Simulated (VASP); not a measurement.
# Mg (P6_3/mmc) in VASP: a series of runs, part 2 of 3

VASP 6.6.1. The steps go on from the part before.

## Step 3: Electric field gradients, PBEsol (equal xx and yy strain of +2 %)

INCAR

```
PREC = Accurate ; ENCUT = 520
EDIFF = 1E-8 ; ISMEAR = -1
SIGMA = 0.08 ; LREAL = F
LASPH = T ; NELM = 120
ALGO = Normal ; ISIF = 2
LWAVE = F ; LCHARG = F
GGA = PS ; LEFG = T
NBANDS = 9 ; GGA_COMPAT = F
```

KPOINTS

```
Automatic mesh
0
Gamma
  12 12 7
```

POSCAR

```
Mg
1.0
    3.2734569632      0.0000000000      0.0000000000
   -1.6367284815      2.8348968883      0.0000000000
    0.0000000000      0.0000000000      5.2103300000
Mg
2
Direct
    0.3333333333      0.6666666667      0.2500000000
    0.6666666667      0.3333333333      0.7500000000
```

Potentials or basis: VASP PAW PBE potentials, release 64 (Mg).

On the command line:

```bash
> cat potpaw_PBE.64/Mg/POTCAR > POTCAR
> mpirun -np 1 vasp_std > vasp.out
```

OUTCAR:

```text
PREC = Accurate
   ENCUT = 520
   EDIFF = 1E-8
   ISMEAR = -1
   LREAL = F
   LASPH = T
   NELM = 120
   ISIF = 2
   GGA = PS

 ion  position               nearest neighbor table
   1  0.333  0.667  0.250-   2 3.22   2 3.22   2 3.22   2 3.22   2 3.22   2 3.22
   2  0.667  0.333  0.750-   1 3.22   1 3.22   1 3.22   1 3.22   1 3.22   1 3.22

  LATTYP: Found a hexagonal cell.
 ALAT       =     3.2734569632
 C/A-ratio  =     1.5916903929

  Lattice vectors:

 A1 = (   3.2734569632,   0.0000000000,   0.0000000000)
 A2 = (  -1.6367284815,   2.8348968883,   0.0000000000)
 A3 = (   0.0000000000,   0.0000000000,   5.2103300000)

Analysis of symmetry for initial positions (statically):
=====================================================================
 Subroutine PRICEL returns:
 Original cell was already a primitive cell.

 Routine SETGRP: Setting up the symmetry group for a
 hexagonal supercell.

 Subroutine GETGRP returns: Found 24 space group operations
 (whereof 12 operations were pure point group operations)
 out of a pool of 24 trial point group operations.

The static configuration has the point symmetry D_3d.
 The point group associated with its full space group is D_6h.

Analysis of symmetry for dynamics (positions and initial velocities):
=====================================================================
 Subroutine PRICEL returns:
 Original cell was already a primitive cell.

 Routine SETGRP: Setting up the symmetry group for a
 hexagonal supercell.

 Subroutine GETGRP returns: Found 24 space group operations
 (whereof 12 operations were pure point group operations)
 out of a pool of 24 trial point group operations.

The dynamic configuration has the point symmetry D_3d.
 The point group associated with its full space group is D_6h.

 Subroutine INISYM returns: Found 24 space group operations
 (whereof 12 operations are pure point group operations),
 and found     1 'primitive' translations

----------------------------------------------------------------------------------------

                                     Primitive cell

  volume of cell :      48.3514

  direct lattice vectors                    reciprocal lattice vectors
     3.273456963  0.000000000  0.000000000     0.305487444  0.176373258  0.000000000
    -1.636728482  2.834896888  0.000000000     0.000000000  0.352746516  0.000000000
     0.000000000  0.000000000  5.210330000     0.000000000  0.000000000  0.191926423

  length of vectors
     3.273456963  3.273456963  5.210330000     0.352746516  0.352746516  0.191926423

  position of ions in fractional coordinates (direct lattice)
     0.333333333  0.666666667  0.250000000
     0.666666667  0.333333333  0.750000000

  ion indices of the primitive-cell ions
   primitive index   ion index
                 1           1
                 2           2

----------------------------------------------------------------------------------------

 KPOINTS: Automatic mesh

Automatic generation of k-mesh.
[... 79 lines left out ...]
   EMIN   =  10.00;   EMAX   =-10.00  energy-range for DOS
   EFERMI =   0.00;   METHOD = LEGACY
   ISMEAR =    -1;   SIGMA  =   0.08  broadening in eV -4-tet -1-fermi 0-gaus
   EFERMI_NEDOS =   21; number of points for ismear=-14 and -15
   IALGO  =     38    algorithm
   IMIX   =      4    mixing-type and parameters
     AMIX     =   0.40;   BMIX     =  1.00
     AMIX_MAG =   1.60;   BMIX_MAG =  1.00
  volume/ion in A,a.u.               =      24.18       163.15
  Fermi-wavevector in a.u.,A,eV,Ry     =   0.713332  1.348002  6.923226  0.508843
  Thomas-Fermi vector in A             =   1.800942
   LORBIT       =      0    0 simple, 1 ext, 2 COOP (PROOUT), +10 PAW based schemes
   GGA     = PS    functional components
   LHFCALC =     F    Hartree Fock is set to
   AEXX    =    0.0000 exact exchange contribution
   IVDW    =     0    specifies the selected vdW correction
   LEPSILON=     F    determine dielectric tensor
   LRPA    =     F    only Hartree local field effects (RPA)
 non-spin polarized calculation
  energy-cutoff  :      520.00
  volume of cell :       48.35
 maximum number of plane-waves:      1329
   NGX = 13   NGY = 13   NGZ = 19

 number of electron       4.0000000 magnetization

 Free energy of the ion-electron system (eV)
  ---------------------------------------------------
  ext. energy  EPLUGINS =         0.00000000
  ---------------------------------------------------
  free energy    TOTEN  =        -3.43066120 eV

  energy without entropy =       -3.41253742  energy(sigma->0) =       -3.42159931

 E-fermi :   2.2817     XC(G=0):  -8.3729

 val. band max:        2.2615821564   @ k =   0.1667   0.1667   0.0000
 cond. band min:       2.3750074273   @ k =   0.4167   0.0000   0.2857
 fundamental gap:      0.1134252709
 Fermi energy:         2.2817414986

 k-point     1 :       0.0000    0.0000    0.0000
  band No.  band energies     occupation
      1      -4.3796      2.00000
      2       0.8273      2.00000
      3       1.2702      1.99999
      4      12.7242      0.00000
      5      12.7242      0.00000
      6      12.7568      0.00000
      7      12.7568      0.00000
      8      13.9245      0.00000
      9      15.0835      0.00000
[... 265 lines left out ...]
 k-point    24 :       0.3333   -0.0000    0.1429
  band No.  band energies     occupation
      1      -2.2044      2.00000
      2       1.5756      1.99971
      3       3.6937      0.00000
      4       4.8155      0.00000
      5       7.4227      0.00000
      6       9.2889      0.00000
      7       9.7115      0.00000
      8      11.2536      0.00000
      9      12.6596      0.00000

 [... further k-points ...]

------------------------ aborting loop because EDIFF is reached ----------------------------------------

  FORCE on cell =-STRESS in cart. coord.  units (eV):
  Direction    XX          YY          ZZ          XY          YZ          ZX
  --------------------------------------------------------------------------------------
  -------------------------------------------------------------------------------------
  Total       -0.7412141     -0.7412141     -0.6647236     -0.0000000     -0.0000000      0.0000000
  in kB      -24.5609491    -24.5609491    -22.0263520     -0.0000000     -0.0000000      0.0000000
  external PRESSURE =     -23.7160834 kB  Pullay stress =       0.0000000 kB

 VOLUME and BASIS-vectors are now :
 -----------------------------------------------------------------------------
  energy-cutoff  :      520.00
  volume of cell :       48.35
      direct lattice vectors                 reciprocal lattice vectors
     3.273456963  0.000000000  0.000000000     0.305487444  0.176373258  0.000000000
    -1.636728482  2.834896888  0.000000000     0.000000000  0.352746516  0.000000000
     0.000000000  0.000000000  5.210330000     0.000000000  0.000000000  0.191926423

 POSITION                                       TOTAL-FORCE (eV/Angst)
 -----------------------------------------------------------------------------------
     -0.00000      1.88993      1.30258         0.000000     -0.000000      0.000000
      1.63673      0.94497      3.90775        -0.000000      0.000000      0.000000
 -----------------------------------------------------------------------------------
    total drift:                               -0.000000      0.000000     -0.000000

  FREE ENERGIE OF THE ION-ELECTRON SYSTEM (eV)
  ---------------------------------------------------
  free  energy   TOTEN  =        -3.4306611994 eV

  energy  without entropy=       -3.4125374229  energy(sigma->0) =       -3.42159931

 Electric field gradients (V/A^2)
---------------------------------------------------------------------
 ion       V_xx      V_yy      V_zz      V_xy      V_xz      V_yz
---------------------------------------------------------------------
   1       0.025     0.025    -0.049     0.000    -0.000    -0.000
   2       0.025     0.025    -0.049     0.000    -0.000    -0.000
---------------------------------------------------------------------

 Electric field gradients after diagonalization (V/A^2)
 (convention: |V_zz| > |V_xx| > |V_yy|)
----------------------------------------------------------------------
 ion       V_xx      V_yy      V_zz     asymmetry (V_yy - V_xx)/ V_zz
----------------------------------------------------------------------
   1       0.025     0.025    -0.049       0.000
   2       0.025     0.025    -0.049       0.000
----------------------------------------------------------------------

           NMR quadrupolar parameters

 Cq : quadrupolar parameter    Cq=e*Q*V_zz/h
 eta: asymmetry parameters     (V_yy - V_xx)/ V_zz
 Q  : nuclear electric quadrupole moment in mb (millibarn)
----------------------------------------------------------------------
 ion       Cq(MHz)       eta       Q (mb)
----------------------------------------------------------------------
   1      -0.000       0.000       1.000
   2      -0.000       0.000       1.000
----------------------------------------------------------------------
```

OSZICAR:

```text
N       E                     dE             d eps       ncg     rms          rms(c)
DAV:   1    -0.821101986586E+00   -0.82110E+00   -0.13149E+03  1368   0.316E+02
DAV:   2    -0.341174580774E+01   -0.25906E+01   -0.25350E+01  1863   0.266E+01
DAV:   3    -0.345097883327E+01   -0.39233E-01   -0.38918E-01  1781   0.269E+00
DAV:   4    -0.345109463615E+01   -0.11580E-03   -0.11579E-03  1731   0.150E-01
DAV:   5    -0.345109515155E+01   -0.51540E-06   -0.51526E-06  1774   0.101E-02    0.978E-01
DAV:   6    -0.344054442185E+01    0.10551E-01   -0.74523E-04  1589   0.174E-01    0.623E-01
DAV:   7    -0.343065560941E+01    0.98888E-02   -0.31160E-03  1445   0.318E-01    0.330E-02
DAV:   8    -0.343066201020E+01   -0.64008E-05   -0.22072E-05  1920   0.291E-02    0.664E-03
DAV:   9    -0.343066142413E+01    0.58607E-06   -0.99907E-07  1586   0.411E-03    0.575E-04
DAV:  10    -0.343066124588E+01    0.17825E-06   -0.51998E-09  1809   0.399E-04    0.180E-04
DAV:  11    -0.343066119989E+01    0.45983E-07   -0.44085E-10   895   0.144E-04    0.102E-05
DAV:  12    -0.343066119936E+01    0.53645E-09   -0.77038E-12   814   0.156E-05
   1 F= -.34306612E+01 E0= -.34215993E+01  d E =-.181238E-01
```

Wall time 41 s (1 thread of Intel Xeon 8259CL, shared host); peak memory 0.17 GiB.

What came out:

```yaml
Free_energy: -3.4307 eV
Pressure: -2.4 GPa
Band_gap_on_the_k_mesh: zero (bands 2 and 3 overlap by 1.99 eV)
Largest_electric_field_gradient_by_atom: under 0.05 V/Å² on every atom
```

Caveat: the cell differs from its parent crystal (equal xx and yy strain of +2 %); the PAW data sets were made with another functional, which shifts forces and pressure a little.

## Step 4: Electric field gradients, PBEsol (equal xx and yy strain of -3 %)

INCAR

```
ALGO     = Normal         # electronic algorithm
EDIFF    = 1E-8           # SCF threshold, eV
ENCUT    = 520            # plane-wave cutoff, eV
GGA      = PS             # functional
GGA_COMPAT= False        
ISIF     = 2              # what is computed and relaxed
ISMEAR   = -1             # smearing method
LASPH    = True           # aspherical terms in the spheres
LCHARG   = False          # write CHGCAR
LEFG     = True         
LREAL    = False          # projectors in reciprocal space
LWAVE    = False          # write WAVECAR
NBANDS   = 9              # bands
NELM     = 120            # most SCF steps
PREC     = Accurate       # precision mode
SIGMA    = 0.08           # smearing width, eV
```

KPOINTS

```
k-points
0
Gamma
  12 12 7
```

POSCAR

```
Mg
1.0
    3.1129933865      0.0000000000      0.0000000000
   -1.5564966932      2.6959313546      0.0000000000
    0.0000000000      0.0000000000      5.2103300000
Mg
2
Direct
    0.3333333333      0.6666666667      0.2500000000
    0.6666666667      0.3333333333      0.7500000000
```

Potentials or basis: VASP PAW PBE potentials, release 64 (Mg).

On the command line:

```bash
> cat potpaw_PBE.64/Mg/POTCAR > POTCAR
> mpirun -np 1 vasp_std > vasp.out
```

OUTCAR:

```text
EDIFF = 1E-8
   ENCUT = 520
   GGA = PS
   ISIF = 2
   ISMEAR = -1
   LASPH = True
   LREAL = False
   NELM = 120
   PREC = Accurate

 ion  position               nearest neighbor table
   1  0.333  0.667  0.250-   2 3.16   2 3.16   2 3.16   2 3.16   2 3.16   2 3.16
   2  0.667  0.333  0.750-   1 3.16   1 3.16   1 3.16   1 3.16   1 3.16   1 3.16

  LATTYP: Found a hexagonal cell.
 ALAT       =     3.1129933865
 C/A-ratio  =     1.6737362895

  Lattice vectors:

 A1 = (   3.1129933865,   0.0000000000,   0.0000000000)
 A2 = (  -1.5564966932,   2.6959313546,   0.0000000000)
 A3 = (   0.0000000000,   0.0000000000,   5.2103300000)

Analysis of symmetry for initial positions (statically):
=====================================================================
 Subroutine PRICEL returns:
 Original cell was already a primitive cell.

 Routine SETGRP: Setting up the symmetry group for a
[... 479 lines left out ...]
  energy-cutoff  :      520.00
  volume of cell :       43.73
      direct lattice vectors                 reciprocal lattice vectors
     3.112993386  0.000000000  0.000000000     0.321234219  0.185464663  0.000000000
    -1.556496693  2.695931355  0.000000000     0.000000000  0.370929326  0.000000000
     0.000000000  0.000000000  5.210330000     0.000000000  0.000000000  0.191926423

 POSITION                                       TOTAL-FORCE (eV/Angst)
 -----------------------------------------------------------------------------------
     -0.00000      1.79729      1.30258         0.000000     -0.000000      0.000000
      1.55650      0.89864      3.90775        -0.000000      0.000000      0.000000
 -----------------------------------------------------------------------------------
    total drift:                                0.000000     -0.000000      0.000000

  FREE ENERGIE OF THE ION-ELECTRON SYSTEM (eV)
  ---------------------------------------------------
  free  energy   TOTEN  =        -3.4416363767 eV

  energy  without entropy=       -3.4225333169  energy(sigma->0) =       -3.43208485

 Electric field gradients (V/A^2)
---------------------------------------------------------------------
 ion       V_xx      V_yy      V_zz      V_xy      V_xz      V_yz
---------------------------------------------------------------------
   1      -1.353    -1.353     2.706    -0.000    -0.000     0.000
   2      -1.353    -1.353     2.706    -0.000     0.000    -0.000
---------------------------------------------------------------------

 Electric field gradients after diagonalization (V/A^2)
 (convention: |V_zz| > |V_xx| > |V_yy|)
----------------------------------------------------------------------
 ion       V_xx      V_yy      V_zz     asymmetry (V_yy - V_xx)/ V_zz
----------------------------------------------------------------------
   1      -1.353    -1.353     2.706       0.000
   2      -1.353    -1.353     2.706       0.000
----------------------------------------------------------------------

           NMR quadrupolar parameters

 Cq : quadrupolar parameter    Cq=e*Q*V_zz/h
 eta: asymmetry parameters     (V_yy - V_xx)/ V_zz
 Q  : nuclear electric quadrupole moment in mb (millibarn)
----------------------------------------------------------------------
 ion       Cq(MHz)       eta       Q (mb)
----------------------------------------------------------------------
   1       0.007       0.000       1.000
   2       0.007       0.000       1.000
----------------------------------------------------------------------
```

stdout:

```text
POSCAR found type information on POSCAR Mg
 POSCAR found :  1 types and       2 ions
 scaLAPACK will be used
 -----------------------------------------------------------------------------
|                                                                             |
|                                                                             |
|     You enforced a specific xc type in the INCAR file but a different       |
|     I HOPE YOU KNOW WHAT YOU ARE DOING!                                     |
|                                                                             |
 -----------------------------------------------------------------------------

 LDA part: xc-table for (Slater+PW92), standard interpolation
 POSCAR, INCAR and KPOINTS ok, starting setup
 FFT: planning ... GRIDC
 FFT: planning ... GRID_SOFT
 FFT: planning ... GRID
 WAVECAR not read
 entering main loop
ion   1

ion   2
```

It took 23 s on 1 thread of Intel Xeon 8481C, shared host; peak memory 0.17 GiB.

Results:

| Quantity | Value |
| --- | --- |
| Free energy | -3.4416 eV |
| Pressure | 1.2 GPa |
| Band gap on the k mesh | zero (bands 2 and 3 overlap by 2.59 eV) |
| Largest electric field gradient by atom | Mg +2.7 V/Å² |

Stress tensor (GPa, compression positive):
```
 2.12  0.00  0.00
 0.00  2.12  0.00
 0.00  0.00 -0.69
```

Levels at points of the mesh, in eV from the Fermi level:
| k point | band 1 | band 2 | band 3 | band 4 | band 5 | band 6 | band 7 |
| --- | --- | --- | --- | --- | --- | --- | --- |
| (0.00, 0.00, 0.00) | -7.12 | -1.91 | -1.50 | 11.56 | 11.56 | 11.85 | 11.85 |
| (0.50, 0.00, 0.00) | -2.13 | -2.04 | 2.71 | 2.99 | 3.23 | 3.72 | 7.46 |

Electric field gradients, principal values (V/Å²):
```
atom   least  middle  greatest (by size)
1 Mg  -1.353  -1.353               2.706
2 Mg  -1.353  -1.353               2.706
```

Caveat: the cell differs from its parent crystal (equal xx and yy strain of -3 %); without QUAD_EFG the Cq values of the log hold for a quadrupole moment of 1 mb, not for the nuclei; the PAW data sets were made with another functional, which shifts forces and pressure a little.

(Continued in part 3 of 3.)

The gap in the log of VASP goes by the Fermi energy; the results here count the filled bands.